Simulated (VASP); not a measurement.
Crystal: C.

```xyz
2
Lattice="2.1302 0.0000 0.0000 -1.0651 1.8448 0.0000 0.0000 0.0000 3.5415" Properties=species:S:1:pos:R:3 pbc="T T T"
C     0.0000    1.2299    0.8854
C     1.0651    0.6149    2.6561
```

Base run:

| Item | Value |
| --- | --- |
| Program | VASP 6.6.1 |
| Functional | r2SCAN |
| Potentials or basis | VASP PAW PBE potentials, release 64 (C) |
| Cutoff | 580 eV |
| k mesh | 17 × 17 × 9 |
| Occupations | fermi-dirac, width 0.03 eV |
| Spin | no spin polarisation |

Its results: band gap on the k mesh zero (bands 4 and 5 overlap by 11.61 eV); pressure 2.4 GPa.

Task: After a change of settings the same cell gave: band gap on the k mesh zero (bands 4 and 5 overlap by 10.83 eV); pressure -7.4 GPa. Which change was it?
A. functional from r2SCAN to PBEsol; cutoff from 580 eV to 520 eV
B. functional from r2SCAN to LDA; potentials or basis from VASP PAW PBE potentials, release 64 (C) to VASP PAW LDA potentials, release 64 (C); cutoff from 580 eV to 520 eV
C. functional from r2SCAN to PBE; cutoff from 580 eV to 600 eV; further incar settings from ALGO = Normal; EDIFF = 1e-08; NBANDS = 11 to ALGO = Normal; EDIFF = 1e-06; NBANDS = 11
D. cutoff from 580 eV to 660 eV; further incar settings from ALGO = Normal; EDIFF = 1e-08; NBANDS = 11 to ALGO = Normal; EDIFF = 1e-06; NBANDS = 11

Result: A.

Caveats: the PAW data sets were made with another functional, which shifts forces and pressure a little; the cell stands under tension (at least some runs).

Timing: 5 timed runs behind this (inputs of 2 atoms) took 12 s to 1.8 min of wall time each (median 27 s), on one MPI rank of Intel Xeon (Emerald Rapids) or Intel Xeon 8481C. Among them: PBE single point, 27 s; r2SCAN single point, 1.8 min. Launch command: `mpirun -np 1 vasp_std > vasp.out`. This isn't a like-for-like benchmark. The hosts were shared with other jobs.
